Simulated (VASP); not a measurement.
SnGe: single point with PBE+D3(BJ)

SnGe, a slab with vacuum:

```
CELL_PARAMETERS angstrom
4.33841 0.00000 0.00000
-2.16920 3.75717 0.00000
0.00000 0.00000 16.27709
ATOMIC_POSITIONS crystal
Ge 0.33333 0.66667 0.29349
Sn 0.66667 0.33333 0.24574
```

| Property | Result |
| --- | --- |
| Program | VASP 6.6.1 |
| Task | single point |
| Functional | PBE |
| Dispersion | D3(BJ) |
| Potentials or basis | VASP PAW PBE potentials, release 64 (Ge_d, Sn_d) |
| Cutoff | 410 eV |
| k mesh | 6 × 6 × 1 |
| Occupations | gaussian, width 0.05 eV |
| Spin | no spin polarisation |

| Item | Value |
| --- | --- |
| Largest force | 0.013 eV/Å |
| Band gap on the k mesh | 0.19 eV |
| Dispersion energy per atom | -0.157 eV |

Forces on the atoms (eV/Å):
```
Ge   0.000  0.000  0.013
Sn   0.000  0.000 -0.013
```

Levels at points of the mesh, in eV from the valence-band top:
| k point | band 12 | band 13 | band 14 | band 15 | band 16 | band 17 |
| --- | --- | --- | --- | --- | --- | --- |
| (0.00, 0.00, 0.00) | -3.23 | -0.18 | -0.18 | 0.47 | 2.24 | 3.74 |
| (0.50, 0.00, 0.00) | -6.52 | -1.56 | -0.97 | 0.73 | 1.73 | 5.02 |

Run time: 43 s on 1 thread of Intel Xeon 8481C (shared host), peak memory 0.3 GiB.

Caveat: spin-orbit coupling is left out, which moves the levels of the heavy elements.
